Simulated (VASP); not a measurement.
**VCrC2: single point with LDA**

VCrC2:

```
Cr V C
1.0
     1.46063    0.84330    4.73939
    -1.46063    0.84330    4.73939
     0.00000   -1.68659    4.73939
Cr V C
1 1 2
Direct
  0.48959 0.50339 0.50742
  0.98131 0.02241 0.00059
  0.24504 0.26320 0.23669
  0.74282 0.75260 0.76158
```

```json
{
 "Program": "VASP 6.6.1",
 "Task": "single point",
 "Functional": "LDA",
 "Potentials or basis": "VASP PAW LDA potentials, release 64 (Cr_pv, V_sv, C)",
 "Cutoff": "600 eV",
 "k mesh": "8 × 8 × 8",
 "Occupations": "methfessel-paxton, width 0.1 eV",
 "Spin": "collinear spin, ferromagnetic start",
 "Starting moments": "[3.0, 2.0, 0.0, 0.0] μB"
}
```

| Item | Value |
| --- | --- |
| Pressure | -18.1 GPa |
| Largest force | 0.588 eV/Å |
| Net moment | 0.00 μB per cell |
| Valence electrons inside the program's atomic spheres | Cr 11.14; V 11.79; C 2.40, 2.41 |

Forces on the atoms (eV/Å):
```
Cr   0.179  0.082 -0.037
V    0.205  0.075 -0.093
C   -0.084 -0.489  0.316
C   -0.300  0.332 -0.187
```

Stress tensor (GPa, compression positive):
```
-18.10  -0.06  -0.18
 -0.06 -18.19   0.07
 -0.18   0.07 -17.86
```

Levels at points of the mesh, in eV from the Fermi level:
Spin up:
```
           k point  band 13  band 14  band 15  band 16  band 17  band 18  band 19  band 20
(0.00, 0.00, 0.00)    -1.51    -1.49    -1.40    -0.54    -0.54     0.58     0.60     1.03
(0.50, 0.00, 0.00)    -4.58    -3.70    -3.41    -0.55    -0.10     0.29     1.18     1.32
(0.00, 0.50, 0.00)    -4.56    -3.70    -3.39    -0.52    -0.15     0.29     1.19     1.32
(0.00, 0.00, 0.50)    -4.50    -3.63    -3.46    -0.59    -0.07     0.28     1.15     1.32
(0.50, 0.50, 0.00)    -4.58    -3.56    -1.24    -1.17     0.16     0.50     0.53     1.11
(0.50, 0.00, 0.50)    -4.59    -3.55    -1.22    -1.15     0.15     0.50     0.56     1.10
(0.00, 0.50, 0.50)    -4.59    -3.54    -1.25    -1.14     0.15     0.51     0.55     1.11
(0.50, 0.50, 0.50)    -3.66    -3.16    -3.13    -0.83    -0.76    -0.10    -0.02     1.15
```
Spin down:
```csv
k point,band 14,band 15,band 16,band 17,band 18,band 19
"(0.00, 0.00, 0.00)",-1.49,-1.41,-0.54,-0.54,0.58,0.60
"(0.50, 0.00, 0.00)",-3.70,-3.41,-0.55,-0.10,0.29,1.18
"(0.00, 0.50, 0.00)",-3.70,-3.39,-0.52,-0.15,0.29,1.19
"(0.00, 0.00, 0.50)",-3.63,-3.46,-0.59,-0.07,0.28,1.15
"(0.50, 0.50, 0.00)",-3.56,-1.24,-1.17,0.16,0.50,0.53
"(0.50, 0.00, 0.50)",-3.55,-1.22,-1.15,0.15,0.50,0.56
"(0.00, 0.50, 0.50)",-3.54,-1.25,-1.14,0.15,0.51,0.55
"(0.50, 0.50, 0.50)",-3.16,-3.13,-0.83,-0.76,-0.10,-0.02
```

It took 34 min on 1 thread of Intel Xeon 8259CL (shared host), peak memory 0.59 GiB.

Caveat: the cell stands under tension; an empty level that is flat over the whole mesh marks a ghost state of the potentials, not a band.
